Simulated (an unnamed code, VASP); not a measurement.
## Two plane-wave programs on Lu

```
CELL_PARAMETERS angstrom
3.23369 0.00000 0.00000
0.00000 3.23369 0.00000
0.00000 0.00000 3.23369
ATOMIC_POSITIONS crystal
Lu 0.00000 0.00000 0.00000
```

Alike in both runs: functional PBE; k mesh 6 × 6 × 6; occupations gaussian, width 0.1 eV; no spin polarisation.

The unnamed code relaxed the structure, and its values are those at the end. VASP's run is a single point on that final structure, the one shown.

```csv
,VASP,unnamed code
version,VASP 6.6.1,unnamed code
potentials or method,"VASP PAW PBE potentials, release 64 (Lu)","scalar-relativistic, plane waves, PAW"
plane-wave cutoff (eV),520,420
valence electrons in the cell,25,25
```

```csv
,VASP,unnamed code,unnamed code less VASP
gap on the k mesh at the Fermi level (eV),none,none,-
pressure (GPa),0.0,-0.1,-0.06
```

A gap of «none» marks a metal or a gap that the smearing closes. With one functional, cell and mesh, what is left measures potentials, basis and numerics.

Spin-orbit coupling is off throughout.

Run times:

- unnamed code: 3.2 s of wall time on 1 thread of an Intel Xeon at 2.7 GHz, started by `dft run input.yaml --threads 1 --pin off --max-ram 2560MiB --backend cpu --events-out ev --progress --plain --runs-dir out`.

Each run was timed once on a host shared with other jobs, which can slow it. The unnamed code's time covers its whole relaxation, of 3 steps. The unnamed code was a development build.
